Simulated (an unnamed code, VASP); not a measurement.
# Two plane-wave programs on Cu3N

The input INCAR:

```
PREC     = Accurate       # precision mode
ENCUT    = 820            # plane-wave cutoff, eV
EDIFF    = 1E-6           # SCF threshold, eV
ISMEAR   = -1             # smearing method
SIGMA    = 0.02           # smearing width, eV
LREAL    = False          # projectors in reciprocal space
LASPH    = True           # aspherical terms in the spheres
NELM     = 120            # most SCF steps
ALGO     = Normal         # electronic algorithm
ISIF     = 2              # what is computed and relaxed
LWAVE    = False          # write WAVECAR
LCHARG   = True           # write CHGCAR
GGA      = PE             # functional
LELF     = True           # ELF
LVHAR    = True         
NBANDS   = 39             # bands
GGA_COMPAT= False
```

KPOINTS

```
regular mesh
0
Gamma
  6 6 6
```

POSCAR

```
Cu3N
1.0
    3.7893700857      0.0000000000      0.0000000000
    0.0000000000      3.7893700857      0.0000000000
    0.0000000000      0.0000000000      3.7893700857
Cu N
3 1
Direct
    0.5000000000      0.0000000000      0.0000000000
    0.0000000000      0.5000000000      0.0000000000
    0.0000000000      0.0000000000      0.5000000000
    0.0000000000      0.0000000000      0.0000000000
```

Input for the unnamed code:

```yaml
crystal:
  lattice:
    - [3.7893700857, 0.0, 0.0]
    - [0.0, 3.7893700857, 0.0]
    - [0.0, 0.0, 3.7893700857]
  atoms:
    - { symbol: Cu, position: [0.5, 0.0, 0.0] }
    - { symbol: Cu, position: [0.0, 0.5, 0.0] }
    - { symbol: Cu, position: [0.0, 0.0, 0.5] }
    - { symbol: "N", position: [0.0, 0.0, 0.0] }
kpoints:
  mp_grid: { grid: [6, 6, 6] }
  band_path:
    path:
      - [[0.0, 0.0, 0.0], [1.354070371023e-51, 0.5, 4.235378398026e-36], [0.5, 0.5, -8.470756796052e-36], [0.0, 0.0, 0.0], [0.5, 0.5, 0.5], [1.354070371023e-51, 0.5, 4.235378398026e-36]]
      - [[0.5, 0.5, 0.5], [0.5, 0.5, -8.470756796052e-36]]
    npoints: 10
hamiltonian:
  xc: pbe
scf:
  occupations: { method: fermi_dirac, width: 0.02 }
  n_extra_bands: 5
output:
  forces: true
  stress: true
  eigenvalues: true
```

Alike in both runs: task single point; functional PBE; k mesh 6 × 6 × 6; occupations fermi-dirac, width 0.02 eV; no spin polarisation.

|  | VASP | unnamed code |
| --- | --- | --- |
| version | VASP 6.6.1 | unnamed code |
| potentials or method | VASP PAW PBE potentials, release 64 (Cu_sv_GW, N) | plane waves, PAW |
| plane-wave cutoff (eV) | 820 | 420 |
| valence electrons in the cell | 62 | 62 |

|  | VASP | unnamed code | unnamed code less VASP |
| --- | --- | --- | --- |
| pressure (GPa) | 3.0 | 3.9 | +0.86 |

Time and hardware:

|  | unnamed code | VASP |
| --- | --- | --- |
| wall time | 2 s | not given |
| run on | 4 threads | 1 core |
| processor | Intel Xeon Platinum 8259CL (Skylake/Cascade Lake) | AMD EPYC 7R13 (Zen 3) |
| launch command | `dft run input.yaml --threads 4 --pin off --max-ram 7372MiB --backend cpu --events-out ev --progress --plain --runs-dir out` | `mpirun -np 1 vasp_std > vasp.out` |

Each run was timed once on a host shared with other jobs, which can slow it. A time includes anything else that the run computed. The unnamed code was a development build.
